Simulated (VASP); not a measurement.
# Sb (P6/mmm) in VASP: a series of runs

The runs below take Sb through single point, relaxation of cell and atoms, with RPBE.

All numbers are computed with VASP 6.6.1; they aren't measurements. Logs are shortened: lines on timing, memory, paths and dates and some standing lists are left out, and cuts for length are marked.

### 1 The cell of the first run

It takes space group P6/mmm (No. 191, hexagonal). Conventional cell: a = 5.475 Å, b = 5.475 Å, c = 3.265 Å, α = 90.00°, β = 90.00°, γ = 120.00°. Sb (site symmetry 6/mmm) has 14 Sb at 3.27 to 3.56 Å within 4.3 Å. Within 4.2 Å of Sb (site symmetry -6m2) lie 11 Sb at 3.16 to 3.56 Å.

This isn't the form of Sb at room conditions, which is rhombohedral.

### 2 Single point, RPBE

File INCAR:

```
SYSTEM = Sb
ALGO = Normal
EDIFF = 1E-6
ENCUT = 500
GGA = RP
GGA_COMPAT = .False.
ISIF = 2
ISMEAR = -1
LASPH = .True.
LCHARG = .False.
LREAL = .False.
LWAVE = .False.
NBANDS = 14
NELM = 120
PREC = Accurate
SIGMA = 0.1
```

File KPOINTS:

```
k-points
0
Gamma
  7 7 10
  0 0 0
```

File POSCAR:

```
Sb
1.0
    5.4754305394      0.0000000000      0.0000000000
   -2.7377152697      4.7418619438      0.0000000000
    0.0000000000      0.0000000000      3.2651286926
Sb
3
Direct
    0.0000000000      0.0000000000      0.0000000000
    0.3333333333      0.6666666667      0.5000000000
    0.6666666667      0.3333333333      0.5000000000
```

Potentials or basis: VASP PAW PBE potentials, release 64 (Sb).

On the command line:

```console
> cat potpaw_PBE.64/Sb/POTCAR > POTCAR
> mpirun -np 1 vasp_std > vasp.out
```

OUTCAR:

```text
SYSTEM = Sb
   EDIFF = 1E-6
   ENCUT = 500
   GGA = RP
   ISIF = 2
   ISMEAR = -1
   LASPH = .True.
   LREAL = .False.
   NELM = 120
   PREC = Accurate

 ion  position               nearest neighbor table
   1  0.000  0.000  0.000-   2 3.56   3 3.56   2 3.56   3 3.56   3 3.56   3 3.56   2 3.56   2 3.56
                             3 3.56   3 3.56   2 3.56   2 3.56
   2  0.333  0.667  0.500-   3 3.16   3 3.16   3 3.16   1 3.56   1 3.56   1 3.56   1 3.56   1 3.56
                             1 3.56
   3  0.667  0.333  0.500-   2 3.16   2 3.16   2 3.16   1 3.56   1 3.56   1 3.56   1 3.56   1 3.56
                             1 3.56

  LATTYP: Found a hexagonal cell.
 ALAT       =     5.4754305394
 C/A-ratio  =     0.5963236442

  Lattice vectors:

 A1 = (   5.4754305394,   0.0000000000,   0.0000000000)
 A2 = (  -2.7377152697,   4.7418619438,   0.0000000000)
 A3 = (   0.0000000000,   0.0000000000,   3.2651286926)

Analysis of symmetry for initial positions (statically):
=====================================================================
 Subroutine PRICEL returns:
 Original cell was already a primitive cell.

 Routine SETGRP: Setting up the symmetry group for a
 hexagonal supercell.

 Subroutine GETGRP returns: Found 24 space group operations
 (whereof 24 operations were pure point group operations)
 out of a pool of 24 trial point group operations.

The static configuration has the point symmetry D_6h.

Analysis of symmetry for dynamics (positions and initial velocities):
=====================================================================
 Subroutine PRICEL returns:
 Original cell was already a primitive cell.

 Routine SETGRP: Setting up the symmetry group for a
 hexagonal supercell.

 Subroutine GETGRP returns: Found 24 space group operations
 (whereof 24 operations were pure point group operations)
 out of a pool of 24 trial point group operations.

The dynamic configuration has the point symmetry D_6h.

 Subroutine INISYM returns: Found 24 space group operations
 (whereof 24 operations are pure point group operations),
 and found     1 'primitive' translations

----------------------------------------------------------------------------------------

                                     Primitive cell

  volume of cell :      84.7749

  direct lattice vectors                    reciprocal lattice vectors
     5.475430539  0.000000000  0.000000000     0.182634040  0.105443812  0.000000000
    -2.737715270  4.741861944  0.000000000     0.000000000  0.210887624  0.000000000
     0.000000000  0.000000000  3.265128693     0.000000000  0.000000000  0.306266642

  length of vectors
     5.475430539  5.475430539  3.265128693     0.210887624  0.210887624  0.306266642

  position of ions in fractional coordinates (direct lattice)
     0.000000000  0.000000000  0.000000000
     0.333333333  0.666666667  0.500000000
     0.666666667  0.333333333  0.500000000

  ion indices of the primitive-cell ions
   primitive index   ion index
                 1           1
                 2           2
                 3           3

----------------------------------------------------------------------------------------

 KPOINTS: k-points

Automatic generation of k-mesh.
 Grid dimensions read from file:
 generate k-points for:    7    7   10

 Generating k-lattice:

  Cartesian coordinates                     Fractional coordinates (reciprocal lattice)
     0.026090577  0.015063402  0.000000000     0.142857143  0.000000000  0.000000000
     0.000000000  0.030126803  0.000000000     0.000000000  0.142857143  0.000000000
     0.000000000  0.000000000  0.030626664     0.000000000  0.000000000  0.100000000

  Length of vectors
     0.030126803  0.030126803  0.030626664

  Shift w.r.t. Gamma in fractional coordinates (k-lattice)
     0.000000000  0.000000000  0.000000000

 Subroutine IBZKPT returns following result:
 ===========================================

 Found     48 irreducible k-points:

 Following reciprocal coordinates:
            Coordinates               Weight
  0.000000  0.000000  0.000000      1.000000
  0.142857 -0.000000  0.000000      6.000000
  0.285714  0.000000  0.000000      6.000000
  0.428571 -0.000000  0.000000      6.000000
  0.142857  0.142857  0.000000      6.000000
  0.285714  0.142857  0.000000     12.000000
[... 16 lines left out ...]
  0.428571  0.142857  0.200000     12.000000
  0.285714  0.285714  0.200000     12.000000
 [... further k-points ...]
   k-points           NKPTS =     48   k-points in BZ     NKDIM =     48   number of bands    NBANDS=     14
   number of dos      NEDOS =    301   number of ions     NIONS =      3
   total plane-waves  NPLWV =  38400
   dimension x,y,z NGX =    40 NGY =   40 NGZ =   24
   dimension x,y,z NGXF=    80 NGYF=   80 NGZF=   48
   ions per type =               3
   NGX,Y,Z   is equivalent  to a cutoff of  12.14, 12.14, 12.22 a.u.
   NGXF,Y,Z  is equivalent  to a cutoff of  24.29, 24.29, 24.44 a.u.
 SYSTEM =  Sb
   PREC   = accura    normal or accurate (medium, high low for compatibility)
   ISTART =      0    job   : 0-new  1-cont  2-samecut
   ICHARG =      2    charge: 1-file 2-atom 10-const
   ISPIN  =      1    spin polarized calculation?
   LNONCOLLINEAR =      F non collinear calculations
   LSORBIT =      F    spin-orbit coupling
   LASPH  =      T    aspherical Exc in radial PAW
   ENCUT  =  500.0 eV  36.75 Ry    6.06 a.u.   9.98  9.98  5.95*2*pi/ulx,y,z
   NELM   =    120;   NELMIN=  2; NELMDL= -5     # of ELM steps
   EDIFF  = 0.1E-05   stopping-criterion for ELM
   LREAL  =      F    real-space projection
   EDIFFG = 0.1E-04   stopping-criterion for IOM
   NSW    =      0    number of steps for IOM
   IBRION =     -1    ionic relax: 0-MD 1-quasi-New 2-CG
   NFREE  =      0    steps in history (QN), initial steepest desc. (CG)
   ISIF   =      2    stress and relaxation
   ISYM   =      2    0-nonsym 1-usesym 2-fastsym
   POTIM  = 0.5000    time-step for ionic-motion
   TEBEG  =    0.0;   TEEND  =   0.0 temperature during run
   PSTRESS=    0.0 pullay stress
   NELECT =      15.0000    total number of electrons
   NUPDOWN=      -1.0000    fix difference up-down
   EMIN   =  10.00;   EMAX   =-10.00  energy-range for DOS
   EFERMI =   0.00;   METHOD = LEGACY
   ISMEAR =    -1;   SIGMA  =   0.10  broadening in eV -4-tet -1-fermi 0-gaus
   EFERMI_NEDOS =   21; number of points for ismear=-14 and -15
   IALGO  =     38    algorithm
   IMIX   =      4    mixing-type and parameters
     AMIX     =   0.40;   BMIX     =  1.00
     AMIX_MAG =   1.60;   BMIX_MAG =  1.00
  volume/ion in A,a.u.               =      28.26       190.70
  Fermi-wavevector in a.u.,A,eV,Ry     =   0.919072  1.736794 11.492745  0.844693
  Thomas-Fermi vector in A             =   2.044225
   LORBIT       =      0    0 simple, 1 ext, 2 COOP (PROOUT), +10 PAW based schemes
   GGA     = RP    functional components
   LHFCALC =     F    Hartree Fock is set to
   AEXX    =    0.0000 exact exchange contribution
   IVDW    =     0    specifies the selected vdW correction
   LEPSILON=     F    determine dielectric tensor
   LRPA    =     F    only Hartree local field effects (RPA)
 non-spin polarized calculation
  energy-cutoff  :      500.00
  volume of cell :       84.77
 maximum number of plane-waves:      2170
 NGX is ok and might be reduce to    40

 number of electron      14.9999998 magnetization

 Free energy of the ion-electron system (eV)
  ---------------------------------------------------
  ext. energy  EPLUGINS =         0.00000000
  ---------------------------------------------------
  free energy    TOTEN  =       -10.54439156 eV

  energy without entropy =      -10.46961662  energy(sigma->0) =      -10.50700409

 E-fermi :   7.9677     XC(G=0):  -9.9668

 val. band max:        7.9666502012   @ k =   0.1429   0.1429   0.4000
 cond. band min:       7.9881722186   @ k =   0.4286   0.1429   0.3000
 fundamental gap:      0.0215220174
 Fermi energy:         7.9677421310

 k-point     1 :       0.0000    0.0000    0.0000
  band No.  band energies     occupation
      1      -4.5695      2.00000
      2      -0.2667      2.00000
      3      -0.0480      2.00000
      4       4.1692      2.00000
      5       4.1692      2.00000
      6       4.4388      2.00000
      7       4.4388      2.00000
      8       9.5499      0.00000
      9      13.0014      0.00000
     10      13.0014      0.00000
     11      13.3891      0.00000
     12      13.3983      0.00000
     13      13.4286      0.00000
     14      18.1301      0.00000

 k-point     2 :       0.1429   -0.0000    0.0000
  band No.  band energies     occupation
      1      -4.4361      2.00000
      2      -0.5585      2.00000
      3      -0.3393      2.00000
      4       3.4485      2.00000
      5       3.9587      2.00000
      6       5.4170      2.00000
      7       5.7470      2.00000
      8       9.6873      0.00000
      9      11.9574      0.00000
     10      12.6217      0.00000
     11      13.1394      0.00000
     12      13.2276      0.00000
     13      13.5563      0.00000
     14      17.3365      0.00000

 k-point     3 :       0.2857    0.0000    0.0000
  band No.  band energies     occupation
      1      -4.0383      2.00000
      2      -1.4718      2.00000
      3      -0.6847      2.00000
      4       2.8805      2.00000
      5       4.7407      2.00000
      6       6.7475      1.99999
      7       7.7032      1.86746
      8       9.9827      0.00000
      9      10.0910      0.00000
     10      11.4958      0.00000
     11      12.4327      0.00000
     12      12.9444      0.00000
     13      13.9200      0.00000
     14      15.9996      0.00000

 k-point     4 :       0.4286   -0.0000    0.0000
  band No.  band energies     occupation
      1      -3.3873      2.00000
      2      -2.5001      2.00000
      3      -0.8750      2.00000
      4       2.5931      2.00000
      5       6.1521      2.00000
      6       7.9556      1.06067
      7       8.2608      0.10128
      8       9.5847      0.00000
      9       9.9434      0.00000
     10      10.7326      0.00000
     11      11.5530      0.00000
     12      12.7602      0.00000
     13      14.4442      0.00000
     14      14.6080      0.00000

 k-point     5 :       0.1429    0.1429    0.0000
  band No.  band energies     occupation
      1      -4.1704      2.00000
      2      -0.9628      2.00000
      3      -0.8976      2.00000
      4       3.5919      2.00000
      5       3.7677      2.00000
      6       6.8278      1.99998
      7       6.8575      1.99997
      8       9.9578      0.00000
      9      10.3872      0.00000
     10      12.1452      0.00000
     11      12.8210      0.00000
[... 276 lines left out ...]
 k-point    22 :       0.2857    0.1429    0.2000
  band No.  band energies     occupation
      1      -3.1132      2.00000
      2      -1.4131      2.00000
      3      -0.7587      2.00000
      4       3.8044      2.00000
      5       5.1806      2.00000
      6       6.9273      1.99994
      7       7.8859      1.38760
      8       8.4468      0.01647
      9       9.0968      0.00002
     10       9.5848      0.00000
     11       9.6849      0.00000
     12      11.2710      0.00000
     13      14.4593      0.00000
     14      15.3169      0.00000

 k-point    23 :       0.4286    0.1429    0.2000
  band No.  band energies     occupation
      1      -2.4186      2.00000
      2      -2.2880      2.00000
      3      -0.8624      2.00000
      4       3.6941      2.00000
      5       6.3425      2.00000
      6       6.6747      2.00000
      7       7.8300      1.59727
      8       7.9382      1.14660
      9       9.0511      0.00004
     10       9.9367      0.00000
     11      10.4500      0.00000
     12      10.8046      0.00000
     13      14.1698      0.00000
     14      14.7467      0.00000

 k-point    24 :       0.2857    0.2857    0.2000
  band No.  band energies     occupation
      1      -2.4840      2.00000
      2      -1.6790      2.00000
      3      -1.6074      2.00000
      4       4.7706      2.00000
      5       5.3204      2.00000
      6       6.6751      2.00000
      7       7.4739      1.98577
      8       8.0843      0.47532
      9       8.6356      0.00251
     10      10.5895      0.00000
     11      10.5969      0.00000
     12      11.3555      0.00000
     13      15.0589      0.00000
     14      15.2041      0.00000

 [... further k-points ...]

------------------------ aborting loop because EDIFF is reached ----------------------------------------

  FORCE on cell =-STRESS in cart. coord.  units (eV):
  Direction    XX          YY          ZZ          XY          YZ          ZX
  --------------------------------------------------------------------------------------
  -------------------------------------------------------------------------------------
  Total       -0.0728489     -0.0728489     -0.0810695      0.0000000     -0.0000000      0.0000000
  in kB       -1.3767848     -1.3767848     -1.5321477      0.0000000     -0.0000000      0.0000000
  external PRESSURE =      -1.4285724 kB  Pullay stress =       0.0000000 kB

 VOLUME and BASIS-vectors are now :
 -----------------------------------------------------------------------------
  energy-cutoff  :      500.00
  volume of cell :       84.77
      direct lattice vectors                 reciprocal lattice vectors
     5.475430539  0.000000000  0.000000000     0.182634040  0.105443812  0.000000000
    -2.737715270  4.741861944  0.000000000     0.000000000  0.210887624  0.000000000
     0.000000000  0.000000000  3.265128693     0.000000000  0.000000000  0.306266642

 POSITION                                       TOTAL-FORCE (eV/Angst)
 -----------------------------------------------------------------------------------
      0.00000      0.00000      0.00000         0.000000      0.000000      0.000000
     -0.00000      3.16124      1.63256        -0.000000      0.000000     -0.000000
      2.73772      1.58062      1.63256         0.000000     -0.000000      0.000000
 -----------------------------------------------------------------------------------
    total drift:                                0.000000     -0.000000      0.000000

  FREE ENERGIE OF THE ION-ELECTRON SYSTEM (eV)
  ---------------------------------------------------
  free  energy   TOTEN  =       -10.5443915632 eV

  energy  without entropy=      -10.4696166199  energy(sigma->0) =      -10.50700409
```

Wall time 30 s (1 thread of Intel Xeon (Emerald Rapids), shared host); peak memory 0.2 GiB.

What came out:

* Free energy: -10.5444 eV
* Pressure: -0.1 GPa
* Band gap on the k mesh: zero (an odd number of electrons rules out a gap without spin polarisation)

Caveat: the PAW data sets were made with another functional, which shifts forces and pressure a little; spin-orbit coupling is left out, which moves the levels of the heavy elements; an odd number of electrons without spin polarisation forces a metal; a magnetic or distorted state may lie lower.

### 3 Relaxation of cell and atoms, RPBE

This run uses another cell than the first one, of 27.18 Å³/atom.

File INCAR:

```
SYSTEM = Sb
PREC = Accurate ; ENCUT = 500
EDIFF = 1E-7 ; ISMEAR = -1
SIGMA = 0.1 ; LREAL = .FALSE.
LASPH = .TRUE. ; NELM = 120
ALGO = Normal ; ISIF = 3
LWAVE = .FALSE. ; LCHARG = .FALSE.
GGA = RP ; IBRION = 2
NSW = 80 ; EDIFFG = -0.01
GGA_COMPAT = .FALSE. ; NELMIN = 4
```

File KPOINTS:

```
regular mesh
0
G
  7 7 10
  0 0 0
```

File POSCAR:

```
Sb
1.0
    5.3555937617      0.0000000000      0.0000000000
   -2.6777968808      4.6380802500      0.0000000000
    0.0000000000      0.0000000000      3.2829789759
Sb
3
Direct
    0.0000000000      0.0000000000      0.0000000000
    0.3333333333      0.6666666667      0.5000000000
    0.6666666667      0.3333333333      0.5000000000
```

Potentials or basis: VASP PAW PBE potentials, release 64 (Sb).

On the command line:

```console
> cat potpaw_PBE.64/Sb/POTCAR > POTCAR
> mpirun -np 1 vasp_std > vasp.out
```

Wall time 96 s (1 thread of Intel Xeon (Emerald Rapids), shared host); peak memory 0.21 GiB.

The run converged. Its results:

| Item | Value |
| --- | --- |
| Free energy | -10.5444 eV |
| Relaxed volume | 28.21 Å³/atom |
| Relaxed cell | a = 5.473 Å, b = 5.473 Å, c = 3.262 Å, α = 90.00°, β = 90.00°, γ = 120.00° |
| Space group after relaxing (to 0.1 Å) | P6/mmm (No. 191) |
| Energy gained by relaxing | 8.9 meV/atom |
| Ionic steps | 6 |
| Pressure after relaxing | 0.0 GPa |
| Band gap on the k mesh | zero (an odd number of electrons rules out a gap without spin polarisation) |

The path:
```tsv
step	energy change (eV)	largest force (eV/Å)	pressure (GPa)	volume (Å³)
1	0.0000	0.0000	2.13	81.55
2	-0.0202	0.0000	-0.84	85.89
3	-0.0227	0.0000	-0.15	84.76
4	-0.0256	0.0000	-0.10	84.69
5	-0.0268	0.0000	-0.05	84.62
6	-0.0268	0.0000	-0.04	84.62
```

Final structure:
```
CELL_PARAMETERS angstrom
5.47254 0.00000 0.00000
-2.73627 4.73936 0.00000
0.00000 0.00000 3.26244
ATOMIC_POSITIONS crystal
Sb 0.00000 0.00000 0.00000
Sb 0.33333 0.66667 0.50000
Sb 0.66667 0.33333 0.50000
```

Levels at points of the mesh, in eV from the Fermi level:
```csv
k point,band 6,band 7,band 8,band 9,band 10,band 11
"(0.00, 0.00, 0.00)",-3.54,-3.54,1.59,5.04,5.04,5.44
"(0.00, 0.00, 0.50)",-2.05,-2.05,-1.99,-0.51,-0.51,0.52
```

Caveat: the PAW data sets were made with another functional, which shifts forces and pressure a little; spin-orbit coupling is left out, which moves the levels of the heavy elements; an odd number of electrons without spin polarisation forces a metal; a magnetic or distorted state may lie lower.

The gap in the log of VASP goes by the Fermi energy; the results here count the filled bands.